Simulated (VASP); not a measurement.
# InAs (Imm2) in VASP: single point with PBE

Aim: the single point of InAs with PBE.

Program: VASP 6.6.1. These are calculated values, not measurements. Logs are shortened: lines on timing, memory, paths and dates and some standing lists are left out, and cuts for length are marked.

### 1 The cell of the first run

It takes space group Imm2 (No. 44, orthorhombic). The conventional cell has a = 4.268 Å, b = 4.268 Å, c = 6.036 Å, α = 90.00°, β = 90.00°, γ = 90.00°. In (site symmetry mm2) has 4 As at 2.56 to 2.67 Å within 3.4 Å. As (site symmetry mm2) has 4 In at 2.56 to 2.67 Å within 3.4 Å.

### 2 Single point, PBE

Input file INCAR:

```
SYSTEM = InAs
ALGO = Normal ; EDIFF = 1E-6
ENCUT = 500 ; GGA = PE
GGA_COMPAT = .FALSE. ; ISIF = 2
ISMEAR = 0 ; LASPH = .TRUE.
LCHARG = .FALSE. ; LREAL = .FALSE.
LWAVE = .FALSE. ; NBANDS = 16
NELM = 120 ; PREC = Accurate
SIGMA = 0.01
```

Input file KPOINTS:

```
k-points
0
G
  6 6 6
  0 0 0
```

Input file POSCAR:

```
InAs
1.0
    0.0000000000      3.0180000000      3.0180000000
    3.0180000000      0.0000000000      3.0180000000
    3.0180000000      3.0180000000      0.0000000000
In As
1 1
Direct
   -0.0165672631      0.0165672631      0.0165672631
    0.2500000000      0.2500000000      0.2500000000
```

Potentials or basis: VASP PAW PBE potentials, release 64 (In_d, As).

Started as:

```console
$ cat potpaw_PBE.64/In_d/POTCAR potpaw_PBE.64/As/POTCAR > POTCAR
$ mpirun -np 1 vasp_std > vasp.out
```

OUTCAR:

```text
SYSTEM = InAs
   EDIFF = 1E-6
   ENCUT = 500
   GGA = PE
   ISIF = 2
   ISMEAR = 0
   LASPH = .TRUE.
   LREAL = .FALSE.
   NELM = 120
   PREC = Accurate

 ion  position               nearest neighbor table
   1  0.983  0.017  0.017-   2 2.56   2 2.56   2 2.67   2 2.67
   2  0.250  0.250  0.250-   1 2.56   1 2.56   1 2.67   1 2.67

  LATTYP: Found a face centered cubic cell.
 ALAT       =     6.0360000000

  Lattice vectors:

 A1 = (   0.0000000000,   3.0180000000,   3.0180000000)
 A2 = (   3.0180000000,   0.0000000000,   3.0180000000)
 A3 = (   3.0180000000,   3.0180000000,   0.0000000000)

Analysis of symmetry for initial positions (statically):
=====================================================================
 Subroutine PRICEL returns:
 Original cell was already a primitive cell.

 Routine SETGRP: Setting up the symmetry group for a
 face centered cubic supercell.

 Subroutine GETGRP returns: Found  4 space group operations
 (whereof  4 operations were pure point group operations)
 out of a pool of 48 trial point group operations.

The static configuration has the point symmetry C_2v.

Analysis of symmetry for dynamics (positions and initial velocities):
=====================================================================
 Subroutine PRICEL returns:
 Original cell was already a primitive cell.

 Routine SETGRP: Setting up the symmetry group for a
 face centered cubic supercell.

 Subroutine GETGRP returns: Found  4 space group operations
 (whereof  4 operations were pure point group operations)
 out of a pool of 48 trial point group operations.

The dynamic configuration has the point symmetry C_2v.

 Subroutine INISYM returns: Found  4 space group operations
 (whereof  4 operations are pure point group operations),
 and found     1 'primitive' translations

----------------------------------------------------------------------------------------

                                     Primitive cell

  volume of cell :      54.9778

  direct lattice vectors                    reciprocal lattice vectors
     0.000000000  3.018000000  3.018000000    -0.165672631  0.165672631  0.165672631
     3.018000000  0.000000000  3.018000000     0.165672631 -0.165672631  0.165672631
     3.018000000  3.018000000  0.000000000     0.165672631  0.165672631 -0.165672631

  length of vectors
     4.268096531  4.268096531  4.268096531     0.286953414  0.286953414  0.286953414

  position of ions in fractional coordinates (direct lattice)
     0.983432737  0.016567263  0.016567263
     0.250000000  0.250000000  0.250000000

[... 77 lines left out ...]
   LREAL  =      F    real-space projection
   EDIFFG = 0.1E-04   stopping-criterion for IOM
   NSW    =      0    number of steps for IOM
   IBRION =     -1    ionic relax: 0-MD 1-quasi-New 2-CG
   NFREE  =      0    steps in history (QN), initial steepest desc. (CG)
   ISIF   =      2    stress and relaxation
   ISYM   =      2    0-nonsym 1-usesym 2-fastsym
   POTIM  = 0.5000    time-step for ionic-motion
   TEBEG  =    0.0;   TEEND  =   0.0 temperature during run
   PSTRESS=    0.0 pullay stress
   NELECT =      18.0000    total number of electrons
   NUPDOWN=      -1.0000    fix difference up-down
   EMIN   =  10.00;   EMAX   =-10.00  energy-range for DOS
   EFERMI =   0.00;   METHOD = LEGACY
   ISMEAR =     0;   SIGMA  =   0.01  broadening in eV -4-tet -1-fermi 0-gaus
   EFERMI_NEDOS =   21; number of points for ismear=-14 and -15
   IALGO  =     38    algorithm
   IMIX   =      4    mixing-type and parameters
     AMIX     =   0.40;   BMIX     =  1.00
     AMIX_MAG =   1.60;   BMIX_MAG =  1.00
  volume/ion in A,a.u.               =      27.49       185.50
  Fermi-wavevector in a.u.,A,eV,Ry     =   1.128331  2.132236 17.321990  1.273130
  Thomas-Fermi vector in A             =   2.265020
   LORBIT       =      0    0 simple, 1 ext, 2 COOP (PROOUT), +10 PAW based schemes
   GGA     = PE    functional components
   LHFCALC =     F    Hartree Fock is set to
   AEXX    =    0.0000 exact exchange contribution
   IVDW    =     0    specifies the selected vdW correction
   LEPSILON=     F    determine dielectric tensor
   LRPA    =     F    only Hartree local field effects (RPA)
 non-spin polarized calculation
 Gauss-broadening in eV      SIGMA  =   0.01
  energy-cutoff  :      500.00
  volume of cell :       54.98
 maximum number of plane-waves:      1411
   NGX = 15   NGY = 15   NGZ = 15

 number of electron      17.9999992 magnetization

 Free energy of the ion-electron system (eV)
  ---------------------------------------------------
  ext. energy  EPLUGINS =         0.00000000
  ---------------------------------------------------
  free energy    TOTEN  =        -7.60665761 eV

  energy without entropy =       -7.60665761  energy(sigma->0) =       -7.60665761

 E-fermi :   4.6916     XC(G=0):  -9.1149

 val. band max:        4.5918142275   @ k =   0.0000   0.0000   0.0000
 cond. band min:       4.7419100293   @ k =   0.0000   0.0000   0.0000
 fundamental gap:      0.1500958018
 Fermi energy:         4.6915756090

 k-point     1 :       0.0000    0.0000    0.0000
  band No.  band energies     occupation
      1      -9.8742      2.00000
      2      -9.8662      2.00000
      3      -9.8340      2.00000
      4      -9.7256      2.00000
      5      -9.7254      2.00000
      6      -7.3225      2.00000
[... 433 lines left out ...]
      3      -9.8130      2.00000
      4      -9.7305      2.00000
      5      -9.7228      2.00000
      6      -6.5913      2.00000
[... 8 lines left out ...]
     15      13.6342      0.00000
     16      14.6444      0.00000

 [... further k-points ...]

------------------------ aborting loop because EDIFF is reached ----------------------------------------

  FORCE on cell =-STRESS in cart. coord.  units (eV):
  Direction    XX          YY          ZZ          XY          YZ          ZX
  --------------------------------------------------------------------------------------
  -------------------------------------------------------------------------------------
  Total        1.5316382      1.6282097      1.6282097      0.0000000      0.9283150      0.0000000
  in kB       44.6353635     47.4496727     47.4496727      0.0000000     27.0531764      0.0000000
  external PRESSURE =      46.5115696 kB  Pullay stress =       0.0000000 kB

 VOLUME and BASIS-vectors are now :
 -----------------------------------------------------------------------------
  energy-cutoff  :      500.00
  volume of cell :       54.98
      direct lattice vectors                 reciprocal lattice vectors
     0.000000000  3.018000000  3.018000000    -0.165672631  0.165672631  0.165672631
     3.018000000  0.000000000  3.018000000     0.165672631 -0.165672631  0.165672631
     3.018000000  3.018000000  0.000000000     0.165672631  0.165672631 -0.165672631

 POSITION                                       TOTAL-FORCE (eV/Angst)
 -----------------------------------------------------------------------------------
      0.10000      3.01800      3.01800        -0.793797      0.000000      0.000000
      1.50900      1.50900      1.50900         0.793797      0.000000      0.000000
 -----------------------------------------------------------------------------------
    total drift:                                0.000259      0.000000      0.000000

  FREE ENERGIE OF THE ION-ELECTRON SYSTEM (eV)
  ---------------------------------------------------
  free  energy   TOTEN  =        -7.6066576141 eV

  energy  without entropy=       -7.6066576141  energy(sigma->0) =       -7.60665761
```

OSZICAR:

```text
N       E                     dE             d eps       ncg     rms          rms(c)
DAV:   1     0.111867775810E+03    0.11187E+03   -0.81725E+03  1488   0.121E+03
DAV:   2    -0.472089259706E+00   -0.11234E+03   -0.10800E+03  1648   0.293E+02
DAV:   3    -0.770379051444E+01   -0.72317E+01   -0.72004E+01  1880   0.735E+01
DAV:   4    -0.788456694436E+01   -0.18078E+00   -0.18074E+00  1936   0.130E+01
DAV:   5    -0.789274956521E+01   -0.81826E-02   -0.81825E-02  2104   0.234E+00    0.466E+00
DAV:   6    -0.763113884776E+01    0.26161E+00   -0.40433E-01  2384   0.106E+01    0.258E+00
DAV:   7    -0.760470324121E+01    0.26436E-01   -0.11887E-01  1936   0.309E+00    0.740E-01
DAV:   8    -0.760581761924E+01   -0.11144E-02   -0.14122E-02  1904   0.131E+00    0.210E-01
DAV:   9    -0.760644386052E+01   -0.62624E-03   -0.10254E-03  1824   0.250E-01    0.123E-01
DAV:  10    -0.760661325326E+01   -0.16939E-03   -0.21357E-04  1896   0.216E-01    0.625E-02
DAV:  11    -0.760665727166E+01   -0.44018E-04   -0.10859E-04  1680   0.126E-01    0.371E-02
DAV:  12    -0.760665761410E+01   -0.34243E-06   -0.56337E-06  1760   0.307E-02
   1 F= -.76066576E+01 E0= -.76066576E+01  d E =-.259350E-15
```

stdout:

```text
POSCAR found type information on POSCAR InAs
 POSCAR found :  2 types and       2 ions
 scaLAPACK will be used
 LDA part: xc-table for (Slater+PW92), standard interpolation
 POSCAR, INCAR and KPOINTS ok, starting setup
 FFT: planning ... GRIDC
 FFT: planning ... GRID_SOFT
 FFT: planning ... GRID
 WAVECAR not read
 entering main loop
```

It took 40 s on 1 thread of Intel Xeon Platinum 8488C (Sapphire Rapids), shared host; peak memory 0.19 GiB.

What came out:

```yaml
Free_energy: -7.6067 eV
Pressure: 4.7 GPa
Largest_force: 0.794 eV/Å
Band_gap_on_the_k_mesh: 0.15 eV, direct
```

Forces in eV/Å, atoms in the order of the input:
```
In  -0.794  0.000  0.000
As   0.794  0.000  0.000
```

Caveat: spin-orbit coupling is left out, which moves the levels of the heavy elements.
